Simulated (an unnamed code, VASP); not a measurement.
## SnSe2 in VASP and in the unnamed code

File INCAR:

```
PREC = Accurate
ENCUT = 520
EDIFF = 1E-6
ISMEAR = 0
SIGMA = 0.05
LREAL = False
LASPH = True
NELM = 60
ALGO = Normal
ISIF = 2
LWAVE = False
LCHARG = False
GGA = PE
NBANDS = 20
```

KPOINTS

```
Automatic mesh
0
Gamma
  12 12 6
```

Contents of POSCAR:

```
SnSe2
1.0
    3.8109987816      0.0000000000      0.0000000000
   -1.9054993908      3.3004217586      0.0000000000
    0.0000000000      0.0000000000      6.3211100000
Sn Se
1 2
Direct
    0.0000000000      0.0000000000      0.0000000000
    0.3333333333      0.6666666667      0.2500000000
    0.6666666667      0.3333333333      0.7500000000
```

Input for the unnamed code:

```yaml
crystal:
  lattice:
    - [3.8109987816, 0.0, 0.0]
    - [-1.9054993908, 3.3004217586, 0.0]
    - [0.0, 0.0, 6.32111]
  atoms:
    - { symbol: Sn, position: [0.0, 0.0, 0.0] }
    - { symbol: Se, position: [0.3333333333, 0.6666666667, 0.25] }
    - { symbol: Se, position: [0.6666666667, 0.3333333333, 0.75] }
basis:
  ecutwfc: 420
kpoints:
  mp_grid: { grid: [12, 12, 6] }
hamiltonian:
  xc: pbe
scf:
  occupations: { method: gaussian, width: 0.05 }
output:
  forces: true
  stress: true
  eigenvalues: true
```

Change from the starting cell: strain +0.000 along x and y, +0.030 along z, atoms carried along.

Alike in both runs: task single point; functional PBE; k mesh 12 × 12 × 6; occupations gaussian, width 0.05 eV; no spin polarisation.

|  | VASP | unnamed code |
| --- | --- | --- |
| version | VASP 6.6.1 | unnamed code |
| potentials or method | VASP PAW PBE potentials, release 64 (Sn_d, Se) | scalar-relativistic, plane waves, PAW |
| plane-wave cutoff (eV) | 520 | 420 |
| valence electrons in the cell | 26 | 46 |

The unnamed code gave:

```
gap on the k mesh at the Fermi level (eV)                     : 0.68
least direct gap on the mesh (eV)                             : 1.20
pressure (GPa)                                                : 3.1
traceless stress, the component that is largest in VASP (GPa) : -0.21
rms of the force components (eV/Å)                            : 0.131
```

Question: Estimate VASP's values.

Answer: gap on the k mesh at the Fermi level (eV): 0.68; least direct gap on the mesh (eV): 1.19; pressure (GPa): 3.1; traceless stress, the component that is largest in VASP (GPa): -0.20; rms of the force components (eV/Å): 0.137.

Atom by atom the forces differ by 0.007 eV/Å (rms over components). VASP's potentials hold 26 valence electrons a cell and the unnamed code's 46, so a difference there can come from the potentials and not from the codes.

How long it took:

|  | VASP | unnamed code |
| --- | --- | --- |
| wall time | not given | 8.8 s |
| run on | 1 core | 1 thread |
| processor | Intel Xeon Platinum 8488C (Sapphire Rapids) | Arm Neoverse V2 |
| launch command | `mpirun -np 1 vasp_std > vasp.out` | `dft run input.yaml --threads 1 --pin off --max-ram 2560MiB --backend cpu --events-out ev --progress --plain --runs-dir out` |

Each run was timed once on a shared host, so it is rough. A time includes anything else that the run computed. The unnamed code was a development build. These times show the scale of the cost.
